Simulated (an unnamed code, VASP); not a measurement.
One calculation of Si, two programs

```xyz
2
Lattice="0.0000 2.7017 2.7017 2.7017 0.0000 2.7017 2.7017 2.7017 0.0000" Properties=species:S:1:pos:R:3 pbc="T T T"
Si    2.7017    2.7017    2.7017
Si    4.0525    4.0525    4.0525
```

Alike in both runs: task single point; functional LDA; k mesh 10 × 10 × 10; occupations fermi-dirac, width 0.03 eV; no spin polarisation.

|  | VASP | unnamed code |
| --- | --- | --- |
| version | VASP 6.6.1 | unnamed code |
| potentials or method | VASP PAW LDA potentials, release 64 (Si), cutoff 500 eV | plane waves (420 eV) with PAW, scalar-relativistic |
| valence electrons in the cell | 8 | 8 |

|  | VASP | unnamed code | unnamed code less VASP |
| --- | --- | --- | --- |
| pressure (GPa) | 0.0 | -0.1 | -0.04 |

LDA's correlation is that of Perdew and Zunger in VASP and of Perdew and Wang (1992) in the unnamed code.

Time and hardware:

|  | VASP | unnamed code |
| --- | --- | --- |
| wall time | not given | 0.67 s |
| run on | 1 core | 2 threads |
| processor | Intel Xeon 6975P-C | Arm Neoverse V1 |
| launch command | `mpirun -np 1 vasp_std > vasp.out` | `dft run input.yaml --threads 2 --pin off --max-ram 5120MiB --backend cpu --events-out ev --progress --plain --runs-dir out` |

Each time is that of a single run on a host shared with other jobs, which can slow it. A time includes anything else that the run computed. The unnamed code was a development build. These times show the scale of the cost.
